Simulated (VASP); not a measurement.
Crystal: Ge.

```
Ge
1.0
     3.99759    0.00000    0.00000
    -1.99879    3.46201    0.00000
     0.00000    0.00000    6.59938
Ge
4
Direct
  0.66667 0.33333 0.06290
  0.33333 0.66667 0.56290
  0.66667 0.33333 0.43710
  0.33333 0.66667 0.93710
```

This isn't the form of Ge at room conditions, which is diamond.

* Program: VASP 6.6.1
* Task: relaxation of cell and atoms
* Functional: BLYP
* Dispersion: D3(BJ)
* Potentials or basis: VASP PAW PBE potentials, release 64 (Ge_d)
* Cutoff: 600 eV
* k mesh: 7 × 7 × 4
* Occupations: fermi-dirac, width 0.15 eV
* Spin: no spin polarisation

At the start: pressure 1.9 GPa; volume 22.83 Å³/atom.

How do energy, volume and symmetry change on relaxing?

Over 7 steps the energy falls by 4.1 meV/atom and the volume is 23.56 Å³/atom (+3.2 %); space group P6_3/mmc (No. 194, to 0.1 Å) before and after.

The path:
| step | energy change (eV) | largest force (eV/Å) | pressure (GPa) | volume (Å³) |
| --- | --- | --- | --- | --- |
| 1 | 0.0000 | 0.0355 | 1.87 | 91.33 |
| 2 | -0.0157 | 0.0271 | -0.28 | 94.90 |
| 3 | -0.0165 | 0.0168 | -0.09 | 94.30 |
| 4 | -0.0165 | 0.0144 | 0.03 | 94.15 |
| 5 | -0.0165 | 0.0162 | -0.02 | 94.21 |
| 6 | -0.0165 | 0.0042 | 0.00 | 94.23 |
| 7 | -0.0165 | 0.0019 | 0.00 | 94.22 |

Final structure:
```yaml
crystal:
  lattice:
    - [4.03980, 0.00000, 0.00000]
    - [-2.01990, 3.49857, 0.00000]
    - [0.00000, 0.00000, 6.66652]
  atoms:
    - { symbol: Ge, position: [0.66667, 0.33333, 0.06303] }
    - { symbol: Ge, position: [0.33333, 0.66667, 0.56303] }
    - { symbol: Ge, position: [0.66667, 0.33333, 0.43697] }
    - { symbol: Ge, position: [0.33333, 0.66667, 0.93697] }
```

Caveat: the PAW data sets were made with another functional, which shifts forces and pressure a little.

Run time: the BLYP+D3(BJ) cell relaxation behind this (4 atoms in its input) needed 5.3 min of wall time on one MPI rank of Intel Xeon Platinum 8488C (Sapphire Rapids). Command: `mpirun -np 1 vasp_std > vasp.out`. The host was shared with other jobs, which can slow a run.
